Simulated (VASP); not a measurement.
Input of a VASP 6.6.1 run:

INCAR

```
ALGO     = Normal         # electronic algorithm
DIPOL    = 0.5 0.5 0.500
EDIFF    = 1E-6           # SCF threshold, eV
ENCUT    = 400            # plane-wave cutoff, eV
GGA      = PE             # functional
GGA_COMPAT= F            
IDIPOL   = 3            
ISIF     = 2              # what is computed and relaxed
ISMEAR   = -1             # smearing method
LASPH    = T              # aspherical terms in the spheres
LCHARG   = F              # write CHGCAR
LDIPOL   = T            
LREAL    = F              # projectors in reciprocal space
LWAVE    = F              # write WAVECAR
NBANDS   = 13             # bands
NELM     = 120            # most SCF steps
NELMDL   = -8           
PREC     = Accurate       # precision mode
SIGMA    = 0.02           # smearing width, eV
```

KPOINTS

```
k-points
0
Gamma
  14 14 1
```

POSCAR

```
Ru
1.0
    2.3788461783      0.0000000000      0.0000000000
    0.0000000000      2.3788461783      0.0000000000
    0.0000000000      0.0000000000     16.0000000000
Ru
1
Direct
    0.0000000000      0.0000000000      0.5000000000
```

Potentials or basis: VASP PAW PBE potentials, release 64 (Ru_pv).

The run is started by

```bash
$ cat potpaw_PBE.64/Ru_pv/POTCAR > POTCAR
$ mpirun -np 1 vasp_std > vasp.out
```

What does it give for the band gap on the k mesh?

Zero (bands 7 and 8 overlap by 1.80 eV).

Cost: the PBE single point behind this took 30 s of wall time on one MPI rank of Intel Xeon 8481C. The host was shared with other jobs.
